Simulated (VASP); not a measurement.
# TePb3Se2 (I4/mmm) in VASP: single point with PBE

Aim: the single point of TePb3Se2 with PBE.

All numbers are computed with VASP 6.6.1; they aren't measurements. Logs are shortened: lines on timing, memory, paths and dates and some standing lists are left out, and cuts for length are marked.

### 1 The cell of the first run

Symmetry: I4/mmm, No. 139, tetragonal system. The conventional cell has a = 4.492 Å, b = 4.492 Å, c = 18.992 Å, α = 90.00°, β = 90.00°, γ = 90.00°. Te (site symmetry 4/mmm) has 6 Pb at 3.18 to 3.27 Å within 4.2 Å. Within 4.0 Å of Pb (site symmetry 4mm) lie 5 Se at 3.07 to 3.18 Å and 1 Te at 3.27 Å. Within 4.2 Å of Pb (site symmetry 4/mmm) lie 2 Se at 3.16 Å and 4 Te at 3.18 Å. Within 4.0 Å of Se (site symmetry 4mm) lie 6 Pb at 3.07 to 3.18 Å.

### 2 Single point, PBE

Contents of INCAR:

```
ALGO = Normal
EDIFF = 1E-6
ENCUT = 500
GGA = PE
GGA_COMPAT = False
ISIF = 2
ISMEAR = 0
LASPH = True
LCHARG = True
LELF = True
LREAL = False
LVHAR = True
LWAVE = False
NBANDS = 72
NELM = 120
PREC = Accurate
SIGMA = 0.1
```

Contents of KPOINTS:

```
k-points
0
Gamma
  4 2 4
```

Contents of POSCAR:

```
TePb3Se2
1.0
    0.0000000000     -4.4921282000      0.0000000000
    8.9842564000      0.0000000000      0.0000000000
   -2.2460641000      2.2460641000      9.4958215000
Te Pb Se
2 6 4
Direct
    0.0000000000      0.0000000000      0.0000000000
    0.0000000000      0.5000000000      0.0000000000
    0.8280610000      0.4140305000      0.6561220000
    0.8280610000      0.9140305000      0.6561220000
    0.5000000000      0.2500000000      1.0000000000
    0.5000000000      0.7500000000      0.0000000000
    0.1719390000      0.0859695000      0.3438780000
    0.1719390000      0.5859695000      0.3438780000
    0.6663190000      0.3331595000      0.3326380000
    0.6663190000      0.8331595000      0.3326380000
    0.3336810000      0.1668405000      0.6673620000
    0.3336810000      0.6668405000      0.6673620000
```

Potentials or basis: VASP PAW PBE potentials, release 64 (Te, Pb_d, Se).

On the command line:

```console
$ cat potpaw_PBE.64/Te/POTCAR potpaw_PBE.64/Pb_d/POTCAR potpaw_PBE.64/Se/POTCAR > POTCAR
$ mpirun -np 1 vasp_std > vasp.out
```

OUTCAR:

```text
EDIFF = 1E-6
   ENCUT = 500
   GGA = PE
   ISIF = 2
   ISMEAR = 0
   LASPH = True
   LREAL = False
   NELM = 120
   PREC = Accurate

 ion  position               nearest neighbor table
   1  0.000  0.000  0.000-   5 3.18   6 3.18   5 3.18   6 3.18   4 3.27   7 3.27
   2  0.000  0.500  0.000-   5 3.18   6 3.18   5 3.18   6 3.18   3 3.27   8 3.27
   3  0.828  0.414  0.656-   9 3.07  12 3.18  11 3.18  12 3.18  11 3.18   2 3.27
   4  0.828  0.914  0.656-  10 3.07  11 3.18  11 3.18  12 3.18  12 3.18   1 3.27
   5  0.500  0.250  0.000-   9 3.16  11 3.16   1 3.18   2 3.18   1 3.18   2 3.18
   6  0.500  0.750  0.000-  10 3.16  12 3.16   1 3.18   2 3.18   1 3.18   2 3.18
   7  0.172  0.086  0.344-  11 3.07  10 3.18   9 3.18  10 3.18   9 3.18   1 3.27
   8  0.172  0.586  0.344-  12 3.07   9 3.18  10 3.18   9 3.18  10 3.18   2 3.27
   9  0.666  0.333  0.333-   3 3.07   5 3.16   8 3.18   7 3.18   8 3.18   7 3.18
  10  0.666  0.833  0.333-   4 3.07   6 3.16   7 3.18   7 3.18   8 3.18   8 3.18
  11  0.334  0.167  0.667-   7 3.07   5 3.16   4 3.18   3 3.18   4 3.18   3 3.18
  12  0.334  0.667  0.667-   8 3.07   6 3.16   3 3.18   4 3.18   3 3.18   4 3.18

  LATTYP: Found a base centered monoclinic cell.
 ALAT       =    19.5156788149
 B/A-ratio  =     0.2301804740
 C/A-ratio  =     0.4603609480
 COS(beta)  =    -0.2301804740

  Lattice vectors:

 A1 = (  -2.2460641000,   2.2460641000,   9.4958215000)
 A2 = (  -2.2460641000,  -2.2460641000,   9.4958215000)
 A3 = (   8.9842564000,   0.0000000000,   0.0000000000)

Analysis of symmetry for initial positions (statically):
=====================================================================
 Subroutine PRICEL returns following result:

  LATTYP: Found a body centered tetragonal cell.
 ALAT       =     4.4921282000
 C/A-ratio  =     4.2277606859

  Lattice vectors:

 A1 = (  -2.2460641000,  -2.2460641000,  -9.4958215000)
 A2 = (   2.2460641000,   2.2460641000,  -9.4958215000)
 A3 = (   2.2460641000,  -2.2460641000,   9.4958215000)

   2 primitive cells build up your supercell.

 Routine SETGRP: Setting up the symmetry group for a
 base centered monoclinic supercell.

 Subroutine GETGRP returns: Found  4 space group operations
 (whereof  4 operations were pure point group operations)
 out of a pool of  4 trial point group operations.

The static configuration has the point symmetry C_2h.

Analysis of symmetry for dynamics (positions and initial velocities):
=====================================================================
 Subroutine PRICEL returns following result:

  LATTYP: Found a body centered tetragonal cell.
 ALAT       =     4.4921282000
 C/A-ratio  =     4.2277606859

  Lattice vectors:

 A1 = (  -2.2460641000,  -2.2460641000,  -9.4958215000)
 A2 = (   2.2460641000,   2.2460641000,  -9.4958215000)
 A3 = (   2.2460641000,  -2.2460641000,   9.4958215000)

   2 primitive cells build up your supercell.

 Routine SETGRP: Setting up the symmetry group for a
 base centered monoclinic supercell.

 Subroutine GETGRP returns: Found  4 space group operations
 (whereof  4 operations were pure point group operations)
 out of a pool of  4 trial point group operations.

The dynamic configuration has the point symmetry C_2h.

 Subroutine INISYM returns: Found  4 space group operations
 (whereof  4 operations are pure point group operations),
 and found     2 'primitive' translations

----------------------------------------------------------------------------------------

                                     Primitive cell

  volume of cell :     191.6182

  direct lattice vectors                    reciprocal lattice vectors
    -2.246064100 -2.246064100 -9.495821500     0.000000000 -0.222611634 -0.052654739
     2.246064100  2.246064100 -9.495821500     0.222611634  0.000000000 -0.052654739
     2.246064100 -2.246064100  9.495821500     0.222611634 -0.222611634 -0.000000000

  length of vectors
    10.013003238 10.013003238 10.013003238     0.228754150  0.228754150  0.314820392

[... 51 lines left out ...]
|        whereas your k-lattice is body-centered tetragonal.                  |
|                                                                             |
|     Results are often still useful ...                                      |
|                                                                             |
 -----------------------------------------------------------------------------

 Subroutine IBZKPT returns following result:
 ===========================================

 Found     14 irreducible k-points:

 Following reciprocal coordinates:
            Coordinates               Weight
  0.000000  0.000000  0.000000      1.000000
  0.250000  0.000000  0.000000      4.000000
  0.500000  0.000000  0.000000      2.000000
  0.000000  0.500000  0.000000      1.000000
  0.250000  0.500000  0.000000      4.000000
  0.500000  0.500000  0.000000      2.000000
  0.000000  0.000000  0.250000      2.000000
  0.250000  0.000000  0.250000      4.000000
  0.500000  0.000000  0.250000      2.000000
  0.000000  0.500000  0.250000      2.000000
  0.250000  0.500000  0.250000      4.000000
  0.500000  0.500000  0.250000      2.000000
  0.000000  0.000000  0.500000      1.000000
  0.000000  0.500000  0.500000      1.000000
   k-points           NKPTS =     14   k-points in BZ     NKDIM =     14   number of bands    NBANDS=     72
   number of dos      NEDOS =    301   number of ions     NIONS =     12
   total plane-waves  NPLWV = 201600
   dimension x,y,z NGX =    36 NGY =   70 NGZ =   80
   dimension x,y,z NGXF=    72 NGYF=  140 NGZF=  160
   ions per type =               2   6   4
   NGX,Y,Z   is equivalent  to a cutoff of  13.32, 12.95, 13.28 a.u.
   NGXF,Y,Z  is equivalent  to a cutoff of  26.65, 25.91, 26.56 a.u.
 SYSTEM =  unknown system
   PREC   = accura    normal or accurate (medium, high low for compatibility)
   ISTART =      0    job   : 0-new  1-cont  2-samecut
   ICHARG =      2    charge: 1-file 2-atom 10-const
   ISPIN  =      1    spin polarized calculation?
   LNONCOLLINEAR =      F non collinear calculations
   LSORBIT =      F    spin-orbit coupling
   LASPH  =      T    aspherical Exc in radial PAW
   ENCUT  =  500.0 eV  36.75 Ry    6.06 a.u.   8.19 16.38 18.26*2*pi/ulx,y,z
   NELM   =    120;   NELMIN=  2; NELMDL= -5     # of ELM steps
   EDIFF  = 0.1E-05   stopping-criterion for ELM
   LREAL  =      F    real-space projection
   EDIFFG = 0.1E-04   stopping-criterion for IOM
   NSW    =      0    number of steps for IOM
   IBRION =     -1    ionic relax: 0-MD 1-quasi-New 2-CG
   NFREE  =      0    steps in history (QN), initial steepest desc. (CG)
   ISIF   =      2    stress and relaxation
   ISYM   =      2    0-nonsym 1-usesym 2-fastsym
   POTIM  = 0.5000    time-step for ionic-motion
   TEBEG  =    0.0;   TEEND  =   0.0 temperature during run
   PSTRESS=    0.0 pullay stress
   NELECT =     120.0000    total number of electrons
   NUPDOWN=      -1.0000    fix difference up-down
   EMIN   =  10.00;   EMAX   =-10.00  energy-range for DOS
   EFERMI =   0.00;   METHOD = LEGACY
   ISMEAR =     0;   SIGMA  =   0.10  broadening in eV -4-tet -1-fermi 0-gaus
   EFERMI_NEDOS =   21; number of points for ismear=-14 and -15
   IALGO  =     38    algorithm
   IMIX   =      4    mixing-type and parameters
     AMIX     =   0.40;   BMIX     =  1.00
     AMIX_MAG =   1.60;   BMIX_MAG =  1.00
  volume/ion in A,a.u.               =      31.94       215.52
  Fermi-wavevector in a.u.,A,eV,Ry     =   1.111680  2.100770 16.814509  1.235832
  Thomas-Fermi vector in A             =   2.248245
   LORBIT       =      0    0 simple, 1 ext, 2 COOP (PROOUT), +10 PAW based schemes
   GGA     = PE    functional components
   LHFCALC =     F    Hartree Fock is set to
   AEXX    =    0.0000 exact exchange contribution
   IVDW    =     0    specifies the selected vdW correction
   LEPSILON=     F    determine dielectric tensor
   LRPA    =     F    only Hartree local field effects (RPA)
 non-spin polarized calculation
 Gauss-broadening in eV      SIGMA  =   0.10
  energy-cutoff  :      500.00
  volume of cell :      383.24
 maximum number of plane-waves:      9769
 NGX is ok and might be reduce to    36
   NGX = 17   NGY = 33   NGZ = 37

 number of electron     120.0000007 magnetization

 Free energy of the ion-electron system (eV)
  ---------------------------------------------------
  ext. energy  EPLUGINS =         0.00000000
  ---------------------------------------------------
  free energy    TOTEN  =       -47.54492648 eV

  energy without entropy =      -47.54479138  energy(sigma->0) =      -47.54485893

 E-fermi :   4.9086     XC(G=0):  -9.2156

 val. band max:        4.6929864146   @ k =   0.5000   0.0000   0.0000
 cond. band min:       5.1241860806   @ k =   0.0000   0.0000   0.0000
 fundamental gap:      0.4311996660
 Fermi energy:         4.9085876600

 k-point     1 :       0.0000    0.0000    0.0000
  band No.  band energies     occupation
      1     -12.1679      2.00000
      2     -12.1349      2.00000
      3     -12.1342      2.00000
      4     -12.1325      2.00000
      5     -12.1292      2.00000
      6     -12.1287      2.00000
[... 1039 lines left out ...]
     71       7.5365      0.00000
     72       7.5365      0.00000

------------------------ aborting loop because EDIFF is reached ----------------------------------------

  FORCE on cell =-STRESS in cart. coord.  units (eV):
  Direction    XX          YY          ZZ          XY          YZ          ZX
  --------------------------------------------------------------------------------------
  -------------------------------------------------------------------------------------
  Total        0.1722044      0.1706340     -0.5972210      0.0000000      0.0000000      0.0002224
  in kB        0.7199263      0.7133608     -2.4967717      0.0000000      0.0000000      0.0009296
  external PRESSURE =      -0.3544949 kB  Pullay stress =       0.0000000 kB

 VOLUME and BASIS-vectors are now :
 -----------------------------------------------------------------------------
  energy-cutoff  :      500.00
  volume of cell :      383.24
      direct lattice vectors                 reciprocal lattice vectors
     0.000000000 -4.492128200  0.000000000     0.000000000 -0.222611634  0.052654739
     8.984256400  0.000000000  0.000000000     0.111305817  0.000000000  0.026327369
    -2.246064100  2.246064100  9.495821500     0.000000000  0.000000000  0.105309477

 POSITION                                       TOTAL-FORCE (eV/Angst)
 -----------------------------------------------------------------------------------
      0.00000      0.00000      0.00000        -0.000000     -0.000000      0.000000
      4.49213      0.00000      0.00000        -0.000000     -0.000000      0.000000
      2.24606     -2.24606      6.23042         0.000042     -0.000000     -0.000364
      6.73819     -2.24606      6.23042         0.000042      0.000000     -0.000364
      2.24606     -2.24606      0.00000         0.000000     -0.000000      0.000000
      6.73819     -2.24606      0.00000         0.000000     -0.000000     -0.000000
     -0.00000     -0.00000      3.26540        -0.000042      0.000000      0.000364
      4.49213     -0.00000      3.26540        -0.000042      0.000000      0.000364
      2.24606     -2.24606      3.15867        -0.000040      0.000000      0.004573
      6.73819     -2.24606      3.15867        -0.000040      0.000000      0.004573
      0.00000      0.00000      6.33715         0.000040     -0.000000     -0.004573
      4.49213      0.00000      6.33715         0.000040     -0.000000     -0.004573
 -----------------------------------------------------------------------------------
    total drift:                                0.000000      0.000000     -0.000000

  FREE ENERGIE OF THE ION-ELECTRON SYSTEM (eV)
  ---------------------------------------------------
  free  energy   TOTEN  =       -47.5449264809 eV

  energy  without entropy=      -47.5447913838  energy(sigma->0) =      -47.54485893
```

Run time: 10 min. Hardware: 1 thread of Intel Xeon 8259CL, shared host; peak memory 0.66 GiB.

Results:

```yaml
Free_energy: -47.5449 eV
Pressure: 0.0 GPa
Largest_force: 0.005 eV/Å
Band_gap_on_the_k_mesh: 0.43 eV
```

Forces in eV/Å, atoms in the order of the input:
```
Te   0.000  0.000  0.000
Te   0.000  0.000  0.000
Pb   0.000  0.000  0.000
Pb   0.000  0.000  0.000
Pb   0.000  0.000  0.000
Pb   0.000  0.000  0.000
Pb   0.000  0.000  0.000
Pb   0.000  0.000  0.000
Se   0.000  0.000  0.005
Se   0.000  0.000  0.005
Se   0.000  0.000 -0.005
Se   0.000  0.000 -0.005
```

Levels at points of the mesh, in eV from the valence-band top:
```tsv
k point	band 57	band 58	band 59	band 60	band 61	band 62	band 63	band 64
(0.00, 0.00, 0.00)	-0.89	-0.75	-0.55	0.00	0.43	1.21	1.38	1.52
(0.50, 0.00, 0.00)	-0.89	-0.75	-0.55	0.00	0.43	1.21	1.38	1.52
(0.00, 0.50, 0.00)	-1.19	-1.19	-0.78	-0.78	2.04	2.04	2.28	2.28
(0.50, 0.50, 0.00)	-1.76	-1.76	-0.90	-0.90	1.71	1.71	2.81	2.81
(0.00, 0.00, 0.50)	-0.75	-0.55	-0.39	0.00	0.43	1.21	1.38	1.52
(0.00, 0.50, 0.50)	-0.82	-0.82	-0.52	-0.52	1.34	1.34	2.11	2.11
```

Caveat: spin-orbit coupling is left out, which moves the levels of the heavy elements.
